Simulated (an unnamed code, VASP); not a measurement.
# Te2Mo: VASP beside the unnamed code

```
CELL_PARAMETERS angstrom
3.57500 0.00000 0.00000
-1.78750 3.09604 0.00000
0.00000 0.00000 32.00000
ATOMIC_POSITIONS crystal
Mo 0.00000 0.00000 0.50000
Te 0.33333 0.66667 0.55381
Te 0.33333 0.66667 0.44619
```

Alike in both runs: task single point; functional PBE; dispersion D3(BJ); k mesh 9 × 9 × 1; occupations gaussian, width 0.02 eV; no spin polarisation.

```csv
,VASP,unnamed code
version,VASP 6.6.1,unnamed code
potentials or method,"VASP PAW PBE potentials, release 64 (Mo_sv, Te), cutoff 400 eV","scalar-relativistic, plane waves, PAW"
valence electrons in the cell,26,46
```

```csv
,VASP,unnamed code,unnamed code less VASP
gap on the k mesh at the Fermi level (eV),0.94,0.94,+0.003
least direct gap on the mesh (eV),0.94,0.94,+0.003
rms of the force components (eV/Å),0.494,0.484,-0.0104
```

Atom by atom the forces differ by 0.010 eV/Å (rms over components). VASP's potentials hold 26 valence electrons a cell and the unnamed code's 46, so a difference there can come from the potentials and not from the codes.

Spin-orbit coupling is off throughout.

Cost of the runs:

|  | VASP | unnamed code |
| --- | --- | --- |
| wall time | not given | 11 s |
| run on | 1 core | 1 thread |
| processor | Intel Xeon 8259CL | Arm Neoverse V2 |
| launch command | `mpirun -np 1 vasp_std > vasp.out` | `dft run input.yaml --threads 1 --pin off --max-ram 3072MiB --backend cpu --events-out ev --progress --plain --runs-dir out` |

Each time is that of a single run on a shared host, so it is rough. A time includes anything else that the run computed. The unnamed code was a development build. These times show the scale of the cost.
